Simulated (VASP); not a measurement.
Set up this calculation in VASP 6.6.1, as the native input.

- Task: single point
- Functional: PBEsol
- Potentials or basis: VASP PAW PBE potentials, release 64 (As, Ra_sv, Pd)
- Cutoff: 520 eV
- k mesh: 8 × 8 × 6
- Occupations: gaussian, width 0.05 eV
- Spin: no spin polarisation
- Dipole correction: no
- k mesh for the DOS: 12 × 12 × 9
- Occupations for the DOS: tetrahedron
- Further INCAR settings: ALGO = Normal; EDIFF = 1e-07

RaAsPd:

```
As Ra Pd
1.0
     4.34672    0.00000    0.00000
    -2.17336    3.76437    0.00000
     0.00000    0.00000    4.87645
As Ra Pd
1 1 1
Direct
  0.66667 0.33333 0.50000
  0.00000 0.00000 0.00000
  0.33333 0.66667 0.50000
```

The input as run:

POSCAR

```
RaAsPd
1.0
    4.3467202406     -0.0000000001      0.0000000000
   -2.1733601202      3.7643701515      0.0000000000
    0.0000000000      0.0000000000      4.8764456508
As Ra Pd
1 1 1
Direct
    0.6666666667      0.3333333333      0.5000000000
    0.0000000000      0.0000000000      0.0000000000
    0.3333333333      0.6666666667      0.5000000000
```

INCAR.step1

```
SYSTEM = RaAsPd
PREC = Accurate
ENCUT = 520
EDIFF = 1E-7
ISMEAR = 0
SIGMA = 0.05
LREAL = .False.
LASPH = .True.
NELM = 100
ALGO = Normal
ISIF = 2
LWAVE = .False.
LCHARG = .True.
LMAXMIX = 4
GGA = PS
NBANDS = 20
```

KPOINTS.step1

```
regular mesh
0
Gamma
  8 8 6
  0 0 0
```

INCAR.step2

```
SYSTEM = RaAsPd
PREC = Accurate
ENCUT = 520
EDIFF = 1E-7
ISMEAR = -5
SIGMA = 0.05
LREAL = .False.
LASPH = .True.
NELM = 100
ALGO = Normal
ISIF = 2
LWAVE = .False.
LCHARG = .False.
LMAXMIX = 4
GGA = PS
LORBIT = 11
NEDOS = 1001
ICHARG = 11
```

KPOINTS.step2

```
regular mesh
0
Gamma
  12 12 9
  0 0 0
```

Potentials or basis: VASP PAW PBE potentials, release 64 (As, Ra_sv, Pd).

Launch:

```console
$ cat potpaw_PBE.64/As/POTCAR potpaw_PBE.64/Ra_sv/POTCAR potpaw_PBE.64/Pd/POTCAR > POTCAR
$ cp INCAR.step1 INCAR
$ cp KPOINTS.step1 KPOINTS
$ mpirun -np 1 vasp_std > vasp.out
$ cp INCAR.step2 INCAR
$ cp KPOINTS.step2 KPOINTS
$ mpirun -np 1 vasp_std > vasp.out
```

It gave:

```
Valence electrons inside the program's atomic spheres : As 2.77; Ra 7.50; Pd 9.51
```

Wall time 2 min on 1 thread of Intel(R) Xeon(R) Platinum 8488C (Sapphire Rapids) (shared host), peak memory 0.32 GiB.
